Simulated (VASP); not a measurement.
Here is a VASP 6.6.1 calculation.

File INCAR:

```
SYSTEM = AlGaAs2
PREC     = Accurate       ! precision mode
ENCUT    = 500            ! plane-wave cutoff, eV
EDIFF    = 1E-6           ! SCF threshold, eV
ISMEAR   = 0              ! smearing method
SIGMA    = 0.05           ! smearing width, eV
LREAL    = .False.        ! projectors in reciprocal space
LASPH    = .True.         ! aspherical terms in the spheres
NELM     = 120            ! most SCF steps
ALGO     = Normal         ! electronic algorithm
ISIF     = 2              ! what is computed and relaxed
LWAVE    = .False.        ! write WAVECAR
LCHARG   = .False.        ! write CHGCAR
GGA      = CA             ! functional
NBANDS   = 21             ! bands
GGA_COMPAT= .False.
```

KPOINTS

```
regular mesh
0
Gamma
  9 9 9
  0 0 0
```

File POSCAR:

```
AlGaAs2
1.0
    2.0056614335      1.1579691685      6.5458783057
   -2.0056614335      1.1579691685      6.5458783057
    0.0000000000     -2.3159383371      6.5458783057
Al Ga As
1 1 2
Direct
    0.9997588800      0.9997588800      0.9997588800
    0.5001289500      0.5001289500      0.5001289500
    0.1248442400      0.1248442400      0.1248442400
    0.6252689300      0.6252689300      0.6252689300
```

Potentials or basis: VASP PAW LDA potentials, release 64 (Al, Ga_d, As).

Command:

```console
$ cat potpaw_LDA.64/Al/POTCAR potpaw_LDA.64/Ga_d/POTCAR potpaw_LDA.64/As/POTCAR > POTCAR
$ mpirun -np 1 vasp_std > vasp.out
```

(1) Predict the largest force.

(2) What does it give for the band gap on the k mesh?

(3) Predict the pressure.

## Answers

(1) 0.062 eV/Å.

(2) 0.72 eV.

(3) -1.7 GPa.

Caveat: semilocal functionals underestimate gaps, and a narrow one can read as zero.

The LDA single point behind this (4 atoms in its input) took 6.5 min (wall time) on one MPI rank of Intel Xeon (Emerald Rapids). The host was shared, so the time is rough.
